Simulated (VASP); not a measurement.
Crystal: Li3Cl2.

```
CELL_PARAMETERS angstrom
3.46715 0.06642 -0.00430
-1.67606 3.04407 -0.08268
-0.01069 -0.24348 8.76619
ATOMIC_POSITIONS crystal
Li 0.05109 0.03934 0.00737
Li 0.31043 0.68114 0.65896
Li 0.67430 0.33004 0.34814
Cl 0.31623 0.61981 0.16345
Cl 0.64796 0.32968 0.82207
```

* Program: VASP 6.6.1
* Task: relaxation of cell and atoms
* Functional: PBE
* Potentials or basis: VASP PAW PBE potentials, release 64 (Li_sv, Cl)
* Cutoff: 600 eV
* k mesh: 6 × 6 × 4
* Occupations: gaussian, width 0.1 eV
* Spin: no spin polarisation

At the start: pressure 1.3 GPa; volume 18.68 Å³/atom.

Task: Where does the relaxation end?

Result: Over 19 steps the energy falls by 26.8 meV/atom and the volume is 19.26 Å³/atom (+3.1 %); space group P1 (No. 1, to 0.1 Å) before, C2/m (No. 12, to 0.1 Å).

Step by step:
```tsv
step	energy change (eV)	largest force (eV/Å)	pressure (GPa)	volume (Å³)
1	0.0000	0.7712	1.32	93.42
2	-0.0696	0.3779	0.39	95.51
3	-0.0985	0.1573	-0.28	97.52
4	-0.1029	0.1303	-0.55	98.49
5	-0.1033	0.1297	-0.64	98.85
6	-0.1138	0.1114	-0.36	97.65
7	-0.1228	0.1048	0.24	95.35
8	-0.1228	0.1050	0.28	95.17
9	-0.1264	0.0883	0.17	95.57
10	-0.1295	0.0612	-0.01	96.28
11	-0.1297	0.0554	-0.05	96.44
12	-0.1317	0.0402	-0.03	96.42
13	-0.1329	0.0215	0.01	96.39
14	-0.1329	0.0202	0.02	96.38
15	-0.1332	0.0185	-0.01	96.48
16	-0.1334	0.0171	-0.05	96.61
17	-0.1335	0.0163	0.00	96.40
18	-0.1336	0.0171	0.06	96.15
19	-0.1338	0.0096	0.01	96.30
```

Final structure:
```
CELL_PARAMETERS angstrom
3.54752 0.00128 -0.02018
-1.77296 3.07296 0.02072
-0.05482 0.02872 8.83261
ATOMIC_POSITIONS crystal
Li 0.99921 0.99995 0.99990
Li 0.32457 0.67353 0.66104
Li 0.67550 0.32647 0.33946
Cl 0.33899 0.66351 0.17082
Cl 0.66173 0.33654 0.82878
```

Caveat: the cutoff is under 1.25 times the usual one of these potentials, so pressure, stress and relaxed cells hold a basis-set (Pulay) error.

The PBE cell relaxation behind this (5 atoms in its input) took 21 min on one MPI rank of Intel Xeon 8259CL. Launch command: `mpirun -np 1 vasp_std > vasp.out`. The host was shared with other jobs.
